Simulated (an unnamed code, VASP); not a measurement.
**One calculation of InSb, two programs**

```xyz
2
Lattice="-0.0265 3.2847 3.3112 3.2847 -0.0265 3.3112 3.2582 3.2582 0.0000" Properties=species:S:1:pos:R:3 pbc="T T T"
In    0.0000    0.0000   -0.0083
Sb    1.6291    1.6291    1.6639
```

Alike in both runs: task single point; functional r2SCAN; k mesh 10 × 10 × 10; occupations gaussian, width 0.01 eV; no spin polarisation.

|  | VASP | unnamed code |
| --- | --- | --- |
| version | VASP 6.6.1 | unnamed code |
| potentials or method | VASP PAW PBE potentials, release 64 (In_d, Sb) | scalar-relativistic, plane waves, PAW |
| plane-wave cutoff (eV) | 550 | 500 |
| valence electrons in the cell | 18 | 28 |

VASP gave:

```
gap on the k mesh at the Fermi level (eV)                     : 0.08
least direct gap on the mesh (eV)                             : 0.08
pressure (GPa)                                                : -0.6
traceless stress, the component that is largest in VASP (GPa) : 0.47
```

Task: Which values does the unnamed code return?

Result: gap on the k mesh at the Fermi level (eV): 0.07; least direct gap on the mesh (eV): 0.07; pressure (GPa): -0.6; traceless stress, the component that is largest in VASP (GPa): 0.47.

VASP's potentials were made for PBE, not for r2SCAN. The functional is the same, so the differences come from potentials, cutoffs and numerics. VASP's potentials hold 18 valence electrons a cell and the unnamed code's 28, so a difference there can come from the potentials and not from the codes.

Neither program's run includes spin-orbit coupling.

Run times:

|  | VASP | unnamed code |
| --- | --- | --- |
| wall time | not given | 21 s |
| run on | 1 core | 4 threads |
| processor | virtual AMD Turin | AMD EPYC 7R43 (Zen 3) |
| launch command | `mpirun -np 1 vasp_std > vasp.out` | `dft run input.yaml --threads 4 --pin off --max-ram 10240MiB --backend cpu --events-out ev --progress --plain --runs-dir out` |

Each time is that of a single run on a shared host, so it is rough. A time includes anything else that the run computed. The unnamed code was a development build.
